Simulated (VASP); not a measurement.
# SiO2 (P1) in VASP: a series of runs

Runs on SiO2. Level: r2SCAN. Tasks: single point.

Everything below comes from runs of VASP 6.6.1. Logs are shortened: lines on timing, memory, paths and dates and some standing lists are left out, and cuts for length are marked.

## 1. The cell of the first run

The typed cell holds 18 atoms: a = 4.922 Å, b = 4.922 Å, c = 11.642 Å, α = 71.51°, β = 71.51°, γ = 60.00°.

## 2. Single point, r2SCAN

POSCAR

```
SiO2
1.0
    0.0000000000      4.9218037344      0.0000000000
   -4.2624514720      2.4609018672      0.0000021892
   -2.1312312966      3.6913528008     10.8336805591
Si O
6 12
Direct
   -0.2915638318      0.2392346004      0.5833334263
   -0.0415638318      0.4892346005      0.0833334263
    0.0942134056     -0.3750000000      0.7500000000
    0.3442134056     -0.1250000000      0.2500000000
    0.0726709081      0.0107653996      0.9166665737
    0.3226709080      0.2607653996      0.4166665737
    0.1580696386     -0.2843910113      0.8576271314
    0.4080696386     -0.0343910113      0.3576271314
    0.0087919031      0.3266850538      0.8090419086
    0.2587919031      0.5766850538      0.3090419086
   -0.2009601801     -0.0766850538      0.6909580914
    0.0490398199      0.1733149462      0.1909580914
    0.0067855650      0.3245876841      0.5243000120
    0.2567855650      0.5745876841      0.0243000120
    0.4101193244      0.5343910113      0.6423728686
    0.6601193244      0.7843910113      0.1423728686
    0.3678232671     -0.0745876841      0.9756999880
    0.6178232671      0.1754123159      0.4756999880
```

INCAR.step1

```
ALGO = Normal
EDIFF = 1E-5
ENCUT = 660
GGA = PE
GGA_COMPAT = F
ISMEAR = 0
LASPH = T
LCHARG = F
LREAL = F
LWAVE = T
NBANDS = 63
NELM = 120
PREC = Accurate
SIGMA = 0.05
```

INCAR.step2

```
ALGO = Normal
EDIFF = 1E-6
ENCUT = 660
GGA_COMPAT = F
ISIF = 2
ISMEAR = 0
ISTART = 1
LASPH = T
LCHARG = F
LMIXTAU = T
LREAL = F
LWAVE = F
METAGGA = R2SCAN
NBANDS = 63
NELM = 120
PREC = Accurate
SIGMA = 0.05
```

KPOINTS

```
k-points
0
Gamma
  5 5 2
```

Potentials or basis: VASP PAW PBE potentials, release 64 (Si, O).

The run is started by

```
cat potpaw_PBE.64/Si/POTCAR potpaw_PBE.64/O/POTCAR > POTCAR
cp INCAR.step1 INCAR
mpirun -np 1 vasp_std > vasp.out
cp INCAR.step2 INCAR
mpirun -np 1 vasp_std > vasp.out
```

OUTCAR:

```text
EDIFF = 1E-6
   ENCUT = 660
   ISIF = 2
   ISMEAR = 0
   ISTART = 1
   LASPH = T
   LREAL = F
   METAGGA = R2SCAN
   NELM = 120
   PREC = Accurate

 ion  position               nearest neighbor table
   1  0.708  0.239  0.583-  13 1.61  15 1.61  18 1.62  11 1.62   3 3.06   6 3.06   6 3.06   3 3.06

   2  0.958  0.489  0.083-  14 1.61  16 1.61  12 1.62   5 2.87   4 3.06   4 3.06
   3  0.094  0.625  0.750-  11 1.61   9 1.61   7 1.62  15 1.62   1 3.06   5 3.06   5 3.06   1 3.06

   4  0.344  0.875  0.250-  12 1.61  10 1.61   8 1.62  16 1.62   2 3.06   6 3.06   6 3.06   2 3.06

   5  0.073  0.011  0.917-  17 1.61   7 1.61   9 1.62  14 2.02   2 2.87   3 3.06   3 3.06
   6  0.323  0.261  0.417-  18 1.61   8 1.61  13 1.62  10 1.62   4 3.06   1 3.06   1 3.06   4 3.06

   7  0.158  0.716  0.858-   5 1.61   3 1.62
   8  0.408  0.966  0.358-   6 1.61   4 1.62
   9  0.009  0.327  0.809-   3 1.61   5 1.62
  10  0.259  0.577  0.309-   4 1.61   6 1.62
  11  0.799  0.923  0.691-   3 1.61   1 1.62
  12  0.049  0.173  0.191-   4 1.61   2 1.62
  13  0.007  0.325  0.524-   1 1.61   6 1.62
  14  0.257  0.575  0.024-   2 1.61  17 1.93   5 2.02
  15  0.410  0.534  0.642-   1 1.61   3 1.62
  16  0.660  0.784  0.142-   2 1.61   4 1.62
  17  0.368  0.925  0.976-   5 1.61  14 1.93
  18  0.618  0.175  0.476-   6 1.61   1 1.62

  LATTYP: Found a face centered orthorhombic cell.
 ALAT       =     4.9218421908
 B/A-ratio  =     1.7320417854
 C/A-ratio  =     4.4022863979

  Lattice vectors:

 A1 = (  -2.1312312966,   3.6913528008,  10.8336805591)
 A2 = (   2.1312201754,   1.2304509336,  10.8336783699)
 A3 = (   0.0000000000,   4.9218037344,   0.0000000000)

Analysis of symmetry for initial positions (statically):
=====================================================================
 Subroutine PRICEL returns:
 Original cell was already a primitive cell.

 Routine SETGRP: Setting up the symmetry group for a
 face centered orthorhombic supercell.

 Subroutine GETGRP returns: Found  1 space group operations
 (whereof  1 operations were pure point group operations)
 out of a pool of  8 trial point group operations.

The static configuration has the point symmetry C_1 .

Analysis of symmetry for dynamics (positions and initial velocities):
=====================================================================
 Subroutine PRICEL returns:
 Original cell was already a primitive cell.

 Routine SETGRP: Setting up the symmetry group for a
 face centered orthorhombic supercell.

 Subroutine GETGRP returns: Found  1 space group operations
 (whereof  1 operations were pure point group operations)
 out of a pool of  8 trial point group operations.

The dynamic configuration has the point symmetry C_1 .

 Subroutine INISYM returns: Found  1 space group operations
 (whereof  1 operations are pure point group operations),
 and found     1 'primitive' translations

----------------------------------------------------------------------------------------

                                     Primitive cell

  volume of cell :     227.2792

  direct lattice vectors                    reciprocal lattice vectors
     0.000000000  4.921803734  0.000000000     0.117303365  0.203177545 -0.046152311
    -4.262451472  2.460901867  0.000002189    -0.234606800  0.000000000 -0.046152492
    -2.131231297  3.691352801 10.833680559     0.000000047  0.000000000  0.092304743

  length of vectors
     4.921803734  4.921842191 11.642030184     0.239105061  0.239103332  0.092304743

  position of ions in fractional coordinates (direct lattice)
     0.708436168  0.239234600  0.583333426
     0.958436168  0.489234600  0.083333426
     0.094213406  0.625000000  0.750000000
     0.344213406  0.875000000  0.250000000
     0.072670908  0.010765400  0.916666574
     0.322670908  0.260765400  0.416666574
[... 10 lines left out ...]
     0.367823267  0.925412316  0.975699988
     0.617823267  0.175412316  0.475699988

  ion indices of the primitive-cell ions
   primitive index   ion index
                 1           1
                 2           2
                 3           3
                 4           4
                 5           5
                 6           6
[... 10 lines left out ...]
                17          17
                18          18

----------------------------------------------------------------------------------------

 KPOINTS: k-points

Automatic generation of k-mesh.
 Grid dimensions read from file:
 generate k-points for:    5    5    2

 Generating k-lattice:

  Cartesian coordinates                     Fractional coordinates (reciprocal lattice)
     0.023460673  0.040635509 -0.009230462     0.200000000  0.000000000 -0.000000000
    -0.046921360  0.000000000 -0.009230498     0.000000000  0.200000000  0.000000000
     0.000000024  0.000000000  0.046152372     0.000000000  0.000000000  0.500000000

  Length of vectors
     0.047821012  0.047820666  0.046152372

  Shift w.r.t. Gamma in fractional coordinates (k-lattice)
     0.000000000  0.000000000  0.000000000

 WARNING: IBZKPT: internal override: KBLOWUP is changed to .FALSE.
      ... skipping the blow-up phase ...

 Subroutine IBZKPT returns following result:
 ===========================================

 Found     26 irreducible k-points:

 Following reciprocal coordinates:
            Coordinates               Weight
  0.000000  0.000000  0.000000      1.000000
  0.200000 -0.000000  0.000000      2.000000
  0.400000  0.000000  0.000000      2.000000
  0.000000  0.200000  0.000000      2.000000
  0.200000  0.200000  0.000000      2.000000
  0.400000  0.200000  0.000000      2.000000
[... 16 lines left out ...]
  0.200000  0.400000  0.500000      2.000000
  0.400000  0.400000  0.500000      2.000000
 [... further k-points ...]
   k-points           NKPTS =     26   k-points in BZ     NKDIM =     26   number of bands    NBANDS=     63
   number of dos      NEDOS =    301   number of ions     NIONS =     18
   total plane-waves  NPLWV = 172872
   dimension x,y,z NGX =    42 NGY =   42 NGZ =   98
   dimension x,y,z NGXF=    84 NGYF=   84 NGZF=  196
   ions per type =               6  12
   NGX,Y,Z   is equivalent  to a cutoff of  14.19, 14.19, 13.99 a.u.
   NGXF,Y,Z  is equivalent  to a cutoff of  28.37, 28.37, 27.99 a.u.
 SYSTEM =  unknown system
   PREC   = accura    normal or accurate (medium, high low for compatibility)
   ISTART =      1    job   : 0-new  1-cont  2-samecut
   ICHARG =      0    charge: 1-file 2-atom 10-const
   ISPIN  =      1    spin polarized calculation?
   LNONCOLLINEAR =      F non collinear calculations
   LSORBIT =      F    spin-orbit coupling
   LASPH  =      T    aspherical Exc in radial PAW
   ENCUT  =  660.0 eV  48.51 Ry    6.96 a.u.  10.31 10.31 24.39*2*pi/ulx,y,z
   NELM   =    120;   NELMIN=  2; NELMDL=  0     # of ELM steps
   EDIFF  = 0.1E-05   stopping-criterion for ELM
   LREAL  =      F    real-space projection
   EDIFFG = 0.1E-04   stopping-criterion for IOM
   NSW    =      0    number of steps for IOM
   IBRION =     -1    ionic relax: 0-MD 1-quasi-New 2-CG
   NFREE  =      0    steps in history (QN), initial steepest desc. (CG)
   ISIF   =      2    stress and relaxation
   ISYM   =      2    0-nonsym 1-usesym 2-fastsym
   POTIM  = 0.5000    time-step for ionic-motion
   TEBEG  =    0.0;   TEEND  =   0.0 temperature during run
   PSTRESS=    0.0 pullay stress
   NELECT =      96.0000    total number of electrons
   NUPDOWN=      -1.0000    fix difference up-down
   EMIN   =  10.00;   EMAX   =-10.00  energy-range for DOS
   EFERMI =   0.00;   METHOD = LEGACY
   ISMEAR =     0;   SIGMA  =   0.05  broadening in eV -4-tet -1-fermi 0-gaus
   EFERMI_NEDOS =   21; number of points for ismear=-14 and -15
   IALGO  =     38    algorithm
   IMIX   =      4    mixing-type and parameters
     AMIX     =   0.40;   BMIX     =  1.00
     AMIX_MAG =   1.60;   BMIX_MAG =  1.00
  volume/ion in A,a.u.               =      12.63        85.21
  Fermi-wavevector in a.u.,A,eV,Ry     =   1.228321  2.321191 20.528108  1.508773
  Thomas-Fermi vector in A             =   2.363251
   LORBIT       =      0    0 simple, 1 ext, 2 COOP (PROOUT), +10 PAW based schemes
   METAGGA = R2SCAN    functional components
   LHFCALC =     F    Hartree Fock is set to
   AEXX    =    0.0000 exact exchange contribution
   IVDW    =     0    specifies the selected vdW correction
   LEPSILON=     F    determine dielectric tensor
   LRPA    =     F    only Hartree local field effects (RPA)
 non-spin polarized calculation
 Gauss-broadening in eV      SIGMA  =   0.05
  energy-cutoff  :      660.00
  volume of cell :      227.28
 maximum number of plane-waves:      8775
 NGX is ok and might be reduce to    42
   NGX = 21   NGY = 21   NGZ = 49

 number of electron      95.9999998 magnetization

 Free energy of the ion-electron system (eV)
  ---------------------------------------------------
  ext. energy  EPLUGINS =         0.00000000
  ---------------------------------------------------
  free energy    TOTEN  =      -167.51177411 eV

  energy without entropy =     -167.50943035  energy(sigma->0) =     -167.51060223

 E-fermi :   3.4112     XC(G=0):  -9.8018

 val. band max:        3.4111287801   @ k =   0.4000  -0.0000   0.5000
 cond. band min:       3.5135331442   @ k =   0.2000  -0.0000   0.0000
 fundamental gap:      0.1024043641
 Fermi energy:         3.4112207047

 k-point     1 :       0.0000    0.0000    0.0000
  band No.  band energies     occupation
      1     -19.7919      2.00000
      2     -19.4159      2.00000
      3     -19.1444      2.00000
      4     -18.3555      2.00000
      5     -18.1831      2.00000
      6     -17.9140      2.00000
[... 52 lines left out ...]
     59      11.8451      0.00000
     60      12.1093      0.00000

 k-point     2 :       0.2000   -0.0000    0.0000
  band No.  band energies     occupation
      1     -19.6968      2.00000
      2     -19.3912      2.00000
      3     -19.0386      2.00000
      4     -18.4138      2.00000
      5     -18.1783      2.00000
      6     -17.9682      2.00000
[... 1375 lines left out ...]
     59      11.6448      0.00000
     60      11.8978      0.00000

 k-point    24 :       0.4000    0.4000    0.5000
  band No.  band energies     occupation
      1     -19.4411      2.00000
      2     -19.1754      2.00000
      3     -18.9363      2.00000
      4     -18.7497      2.00000
      5     -18.4626      2.00000
      6     -17.9574      2.00000
[... 52 lines left out ...]
     59      11.7622      0.00000
     60      11.8746      0.00000

 [... further k-points ...]

 [bands above 60 left out]

------------------------ aborting loop because EDIFF is reached ----------------------------------------

  FORCE on cell =-STRESS in cart. coord.  units (eV):
  Direction    XX          YY          ZZ          XY          YZ          ZX
  --------------------------------------------------------------------------------------
  -------------------------------------------------------------------------------------
  Total        0.9405589      1.5279238     13.3400502     -5.3149428      3.1642050      2.2567901
  in kB        6.6303561     10.7709136     94.0390702    -37.4670462     22.3056807     15.9089686
  external PRESSURE =      37.1467800 kB  Pullay stress =       0.0000000 kB

 VOLUME and BASIS-vectors are now :
 -----------------------------------------------------------------------------
  energy-cutoff  :      660.00
  volume of cell :      227.28
      direct lattice vectors                 reciprocal lattice vectors
     0.000000000  4.921803734  0.000000000     0.117303365  0.203177545 -0.046152311
    -4.262451472  2.460901867  0.000002189    -0.234606800  0.000000000 -0.046152492
    -2.131231297  3.691352801 10.833680559     0.000000047  0.000000000  0.092304743

 POSITION                                       TOTAL-FORCE (eV/Angst)
 -----------------------------------------------------------------------------------
     -2.26294      6.22881      6.31965         0.156852      0.019022     -0.010511
     -2.26294      6.22881      0.90281         0.619340      1.988033      1.871821
     -4.26246      4.77028      8.12526        -0.735739      0.157940     -0.441193
     -4.26245      4.77028      2.70842         0.006144     -0.496060     -0.116760
     -1.99952      3.76790      9.93087         2.409458      3.543137     -0.167287
     -1.99951      3.76790      4.51403        -0.079005      0.048990     -0.084596
[... 10 lines left out ...]
     -6.02397      7.68936     10.57042        -3.379331      1.105379     -1.116373
     -1.76151      5.22845      5.15358        -0.014557     -0.002644      0.021006
 -----------------------------------------------------------------------------------
    total drift:                                0.000410      0.000069     -0.000174

  FREE ENERGIE OF THE ION-ELECTRON SYSTEM (eV)
  ---------------------------------------------------
  free  energy   TOTEN  =      -167.5117741118 eV

  energy  without entropy=     -167.5094303545  energy(sigma->0) =     -167.51060223
```

Wall time 76 min (1 thread of Intel Xeon 8259CL, shared host); peak memory 0.68 GiB.

Results:

| Quantity | Value |
| --- | --- |
| Free energy | -167.5118 eV |
| Pressure | 3.7 GPa |
| Largest force | 6.310 eV/Å |
| Band gap on the k mesh | zero (bands 48 and 49 overlap by 0.09 eV) |

Forces in eV/Å, atoms in the order of the input:
```
Si   0.157  0.019 -0.011
Si   0.619  1.988  1.872
Si  -0.736  0.158 -0.441
Si   0.006 -0.496 -0.117
Si   2.409  3.543 -0.167
Si  -0.079  0.049 -0.085
O   -1.027 -2.993 -5.459
O    0.046 -0.022 -0.081
O    0.114 -1.114  0.290
O    0.015  0.084  0.079
O    0.009 -0.149 -0.160
O   -0.150 -0.702  0.580
O   -0.002 -0.007  0.023
O    1.632 -1.639  4.506
O    0.082 -0.106  0.102
O    0.299  0.284  0.165
O   -3.379  1.105 -1.116
O   -0.015 -0.003  0.021
```

Levels at points of the mesh, in eV from the Fermi level:
```
           k point  band 44  band 45  band 46  band 47  band 48  band 49  band 50  band 51  band 52  band 53
(0.00, 0.00, 0.00)    -3.04    -2.76    -2.30    -1.00    -0.41    -0.09     1.89     4.51     5.67     6.73
(0.00, 0.00, 0.50)    -3.00    -2.80    -2.32    -1.01    -0.39    -0.09     1.87     4.43     5.93     6.51
```

Caveat: the cell stands under pressure; the PAW data sets were made with another functional, which shifts forces and pressure a little.

(Continued in part 2 of 2.)
